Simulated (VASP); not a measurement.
# Si2Ni (Fm-3m) in VASP: single point with LDA

Aim: the single point of Si2Ni with LDA.

All numbers are computed with VASP 6.6.1; they aren't measurements. Logs are shortened: lines on timing, memory, paths and dates and some standing lists are left out, and cuts for length are marked.

## (1) The cell of the first run

The structure is cubic, space group Fm-3m (No. 225). Conventional cell: a = 5.351 Å, b = 5.351 Å, c = 5.351 Å, α = 90.00°, β = 90.00°, γ = 90.00°. Ni (site symmetry m-3m) has 8 Si at 2.32 Å within 3.1 Å. Si (site symmetry -43m) has 4 Ni at 2.32 Å and 6 Si at 2.68 Å within 3.1 Å.

## (2) Single point, LDA

INCAR

```
PREC = Accurate
ENCUT = 600
EDIFF = 1E-6
ISMEAR = 0
SIGMA = 0.1
LREAL = False
LASPH = True
NELM = 120
ALGO = Normal
ISIF = 2
LWAVE = False
LCHARG = False
NBANDS = 16
GGA_COMPAT = False
```

KPOINTS

```
Automatic mesh
0
Gamma
  14 14 14
```

POSCAR

```
Si2Ni
1.0
    0.0000000000      2.6756174277      2.6756174277
    2.6756174277      0.0000000000      2.6756174277
    2.6756174277      2.6756174277      0.0000000000
Ni Si
1 2
Direct
    0.0000000000      0.0000000000      0.0000000000
    0.2500000000      0.2500000000      0.2500000000
    0.7500000000      0.7500000000      0.7500000000
```

Potentials or basis: VASP PAW LDA potentials, release 64 (Ni, Si).

On the command line:

```sh
cat potpaw_LDA.64/Ni/POTCAR potpaw_LDA.64/Si/POTCAR > POTCAR
mpirun -np 1 vasp_std > vasp.out
```

OUTCAR:

```text
PREC = Accurate
   ENCUT = 600
   EDIFF = 1E-6
   ISMEAR = 0
   LREAL = False
   LASPH = True
   NELM = 120
   ISIF = 2

 ion  position               nearest neighbor table
   1  0.000  0.000  0.000-   3 2.32   3 2.32   3 2.32   2 2.32   2 2.32   2 2.32   3 2.32   2 2.32

   2  0.250  0.250  0.250-   1 2.32   1 2.32   1 2.32   1 2.32   3 2.68   3 2.68   3 2.68   3 2.68
                             3 2.68   3 2.68
   3  0.750  0.750  0.750-   1 2.32   1 2.32   1 2.32   1 2.32   2 2.68   2 2.68   2 2.68   2 2.68
                             2 2.68   2 2.68

  LATTYP: Found a face centered cubic cell.
 ALAT       =     5.3512348554

  Lattice vectors:

 A1 = (   0.0000000000,   2.6756174277,   2.6756174277)
 A2 = (   2.6756174277,   0.0000000000,   2.6756174277)
 A3 = (   2.6756174277,   2.6756174277,   0.0000000000)

Analysis of symmetry for initial positions (statically):
=====================================================================
 Subroutine PRICEL returns:
 Original cell was already a primitive cell.

 Routine SETGRP: Setting up the symmetry group for a
 face centered cubic supercell.

 Subroutine GETGRP returns: Found 48 space group operations
 (whereof 48 operations were pure point group operations)
 out of a pool of 48 trial point group operations.

The static configuration has the point symmetry O_h .

Analysis of symmetry for dynamics (positions and initial velocities):
=====================================================================
 Subroutine PRICEL returns:
 Original cell was already a primitive cell.

 Routine SETGRP: Setting up the symmetry group for a
 face centered cubic supercell.

 Subroutine GETGRP returns: Found 48 space group operations
 (whereof 48 operations were pure point group operations)
 out of a pool of 48 trial point group operations.

The dynamic configuration has the point symmetry O_h .

 Subroutine INISYM returns: Found 48 space group operations
 (whereof 48 operations are pure point group operations),
 and found     1 'primitive' translations

----------------------------------------------------------------------------------------

                                     Primitive cell

  volume of cell :      38.3091

  direct lattice vectors                    reciprocal lattice vectors
     0.000000000  2.675617428  2.675617428    -0.186872755  0.186872755  0.186872755
     2.675617428  0.000000000  2.675617428     0.186872755 -0.186872755  0.186872755
     2.675617428  2.675617428  0.000000000     0.186872755  0.186872755 -0.186872755

  length of vectors
     3.783894454  3.783894454  3.783894454     0.323673106  0.323673106  0.323673106

  position of ions in fractional coordinates (direct lattice)
     0.000000000  0.000000000  0.000000000
     0.250000000  0.250000000  0.250000000
     0.750000000  0.750000000  0.750000000

  ion indices of the primitive-cell ions
   primitive index   ion index
                 1           1
                 2           2
                 3           3

----------------------------------------------------------------------------------------

 KPOINTS: Automatic mesh

Automatic generation of k-mesh.
 Grid dimensions read from file:
 generate k-points for:   14   14   14

 Generating k-lattice:

  Cartesian coordinates                     Fractional coordinates (reciprocal lattice)
    -0.013348054  0.013348054  0.013348054     0.071428571  0.000000000  0.000000000
     0.013348054 -0.013348054  0.013348054     0.000000000  0.071428571  0.000000000
     0.013348054  0.013348054 -0.013348054     0.000000000  0.000000000  0.071428571

  Length of vectors
     0.023119508  0.023119508  0.023119508

  Shift w.r.t. Gamma in fractional coordinates (k-lattice)
     0.000000000  0.000000000  0.000000000

 Subroutine IBZKPT returns following result:
 ===========================================

 Found    104 irreducible k-points:

 Following reciprocal coordinates:
            Coordinates               Weight
  0.000000  0.000000  0.000000      1.000000
  0.071429  0.000000  0.000000      8.000000
  0.142857  0.000000  0.000000      8.000000
  0.214286  0.000000  0.000000      8.000000
  0.285714  0.000000  0.000000      8.000000
  0.357143  0.000000  0.000000      8.000000
[... 16 lines left out ...]
  0.214286  0.142857  0.000000     24.000000
  0.285714  0.142857  0.000000     24.000000
 [... further k-points ...]
   k-points           NKPTS =    104   k-points in BZ     NKDIM =    104   number of bands    NBANDS=     16
   number of dos      NEDOS =    301   number of ions     NIONS =      3
   total plane-waves  NPLWV =  27000
   dimension x,y,z NGX =    30 NGY =   30 NGZ =   30
   dimension x,y,z NGXF=    60 NGYF=   60 NGZF=   60
   ions per type =               1   2
   NGX,Y,Z   is equivalent  to a cutoff of  13.18, 13.18, 13.18 a.u.
   NGXF,Y,Z  is equivalent  to a cutoff of  26.36, 26.36, 26.36 a.u.
 SYSTEM =  unknown system
   PREC   = accura    normal or accurate (medium, high low for compatibility)
   ISTART =      0    job   : 0-new  1-cont  2-samecut
   ICHARG =      2    charge: 1-file 2-atom 10-const
   ISPIN  =      1    spin polarized calculation?
   LNONCOLLINEAR =      F non collinear calculations
   LSORBIT =      F    spin-orbit coupling
   LASPH  =      T    aspherical Exc in radial PAW
   ENCUT  =  600.0 eV  44.10 Ry    6.64 a.u.   7.56  7.56  7.56*2*pi/ulx,y,z
   NELM   =    120;   NELMIN=  2; NELMDL= -5     # of ELM steps
   EDIFF  = 0.1E-05   stopping-criterion for ELM
   LREAL  =      F    real-space projection
   EDIFFG = 0.1E-04   stopping-criterion for IOM
   NSW    =      0    number of steps for IOM
   IBRION =     -1    ionic relax: 0-MD 1-quasi-New 2-CG
   NFREE  =      0    steps in history (QN), initial steepest desc. (CG)
   ISIF   =      2    stress and relaxation
   ISYM   =      2    0-nonsym 1-usesym 2-fastsym
   POTIM  = 0.5000    time-step for ionic-motion
   TEBEG  =    0.0;   TEEND  =   0.0 temperature during run
   PSTRESS=    0.0 pullay stress
   NELECT =      18.0000    total number of electrons
   NUPDOWN=      -1.0000    fix difference up-down
   EMIN   =  10.00;   EMAX   =-10.00  energy-range for DOS
   EFERMI =   0.00;   METHOD = LEGACY
   ISMEAR =     0;   SIGMA  =   0.10  broadening in eV -4-tet -1-fermi 0-gaus
   EFERMI_NEDOS =   21; number of points for ismear=-14 and -15
   IALGO  =     38    algorithm
   IMIX   =      4    mixing-type and parameters
     AMIX     =   0.40;   BMIX     =  1.00
     AMIX_MAG =   1.60;   BMIX_MAG =  1.00
  volume/ion in A,a.u.               =      12.77        86.17
  Fermi-wavevector in a.u.,A,eV,Ry     =   1.272716  2.405085 22.038814  1.619807
  Thomas-Fermi vector in A             =   2.405580
   LORBIT       =      0    0 simple, 1 ext, 2 COOP (PROOUT), +10 PAW based schemes
   GGA     = CA    functional components
   LHFCALC =     F    Hartree Fock is set to
   AEXX    =    0.0000 exact exchange contribution
   IVDW    =     0    specifies the selected vdW correction
   LEPSILON=     F    determine dielectric tensor
   LRPA    =     F    only Hartree local field effects (RPA)
 non-spin polarized calculation
 Gauss-broadening in eV      SIGMA  =   0.10
  energy-cutoff  :      600.00
  volume of cell :       38.31
 maximum number of plane-waves:      1299
   NGX = 15   NGY = 15   NGZ = 15

 number of electron      18.0000000 magnetization

 Free energy of the ion-electron system (eV)
  ---------------------------------------------------
  ext. energy  EPLUGINS =         0.00000000
  ---------------------------------------------------
  free energy    TOTEN  =       -19.90124993 eV

  energy without entropy =      -19.89691664  energy(sigma->0) =      -19.89908328

 E-fermi :  10.8611     XC(G=0): -11.8966

 val. band max:       10.7980580585   @ k =   0.4286   0.2857   0.0000
 cond. band min:      10.8710171091   @ k =  -0.2143   0.1429   0.0000
 fundamental gap:      0.0729590506
 Fermi energy:        10.8610924429

 k-point     1 :       0.0000    0.0000    0.0000
  band No.  band energies     occupation
      1      -3.2847      2.00000
      2       5.3825      2.00000
      3       5.3825      2.00000
      4       5.3825      2.00000
      5       7.1128      2.00000
      6       7.1128      2.00000
[... 8 lines left out ...]
     15      15.5686      0.00000
     16      15.5686      0.00000

 k-point     2 :       0.0714    0.0000    0.0000
  band No.  band energies     occupation
      1      -3.2074      2.00000
      2       5.2361      2.00000
      3       5.4073      2.00000
      4       5.4073      2.00000
      5       7.0979      2.00000
      6       7.0979      2.00000
[... 8 lines left out ...]
     15      15.2494      0.00000
     16      15.4221      0.00000

 k-point     3 :       0.1429    0.0000    0.0000
  band No.  band energies     occupation
      1      -2.9763      2.00000
      2       4.8157      2.00000
      3       5.4770      2.00000
      4       5.4770      2.00000
      5       7.0625      2.00000
      6       7.0625      2.00000
[... 8 lines left out ...]
     15      15.0800      0.00000
     16      15.4652      0.00000

 k-point     4 :       0.2143    0.0000    0.0000
  band No.  band energies     occupation
      1      -2.5946      2.00000
      2       4.1576      2.00000
      3       5.5761      2.00000
      4       5.5761      2.00000
      5       7.0333      2.00000
      6       7.0333      2.00000
[... 8 lines left out ...]
     15      15.7886      0.00000
     16      16.5143      0.00000
[... 324 lines left out ...]
 k-point    22 :       0.1429    0.1429    0.0000
  band No.  band energies     occupation
      1      -2.8736      2.00000
      2       4.8706      2.00000
      3       5.4307      2.00000
      4       5.4307      2.00000
      5       6.8456      2.00000
      6       7.1900      2.00000
[... 8 lines left out ...]
     15      16.2424      0.00000
     16      16.2424      0.00000

 k-point    23 :       0.2143    0.1429    0.0000
  band No.  band energies     occupation
      1      -2.5934      2.00000
      2       4.5092      2.00000
      3       5.4784      2.00000
      4       5.5020      2.00000
      5       6.6982      2.00000
      6       7.2194      2.00000
[... 8 lines left out ...]
     15      16.9479      0.00000
     16      17.0530      0.00000

 k-point    24 :       0.2857    0.1429    0.0000
  band No.  band energies     occupation
      1      -2.1652      2.00000
      2       3.9038      2.00000
      3       5.5591      2.00000
      4       5.5961      2.00000
      5       6.5774      2.00000
      6       7.2493      2.00000
[... 8 lines left out ...]
     15      17.9492      0.00000
     16      18.2004      0.00000

 [... further k-points ...]

------------------------ aborting loop because EDIFF is reached ----------------------------------------

  FORCE on cell =-STRESS in cart. coord.  units (eV):
  Direction    XX          YY          ZZ          XY          YZ          ZX
  --------------------------------------------------------------------------------------
  -------------------------------------------------------------------------------------
  Total        0.0322266      0.0322266      0.0322266     -0.0000000     -0.0000000     -0.0000000
  in kB        1.3477940      1.3477940      1.3477940     -0.0000000     -0.0000000     -0.0000000
  external PRESSURE =       1.3477940 kB  Pullay stress =       0.0000000 kB

 VOLUME and BASIS-vectors are now :
 -----------------------------------------------------------------------------
  energy-cutoff  :      600.00
  volume of cell :       38.31
      direct lattice vectors                 reciprocal lattice vectors
     0.000000000  2.675617428  2.675617428    -0.186872755  0.186872755  0.186872755
     2.675617428  0.000000000  2.675617428     0.186872755 -0.186872755  0.186872755
     2.675617428  2.675617428  0.000000000     0.186872755  0.186872755 -0.186872755

 POSITION                                       TOTAL-FORCE (eV/Angst)
 -----------------------------------------------------------------------------------
      0.00000      0.00000      0.00000        -0.000000     -0.000000     -0.000000
      1.33781      1.33781      1.33781         0.000000      0.000000      0.000000
      4.01343      4.01343      4.01343        -0.000000     -0.000000     -0.000000
 -----------------------------------------------------------------------------------
    total drift:                                0.000000     -0.000000     -0.000000

  FREE ENERGIE OF THE ION-ELECTRON SYSTEM (eV)
  ---------------------------------------------------
  free  energy   TOTEN  =       -19.9012499252 eV

  energy  without entropy=      -19.8969166393  energy(sigma->0) =      -19.89908328
```

It took 68 s on 1 thread of Intel Xeon (Emerald Rapids), shared host; peak memory 0.2 GiB.

What came out:

```yaml
Free_energy: -19.9012 eV
Pressure: 0.1 GPa
Band_gap_on_the_k_mesh: zero (bands 9 and 10 overlap by 2.16 eV)
```

Spin polarisation is off, so any magnetic state and its effect on volume and gap are missing.

The gap in the log of VASP goes by the Fermi energy; the results here count the filled bands.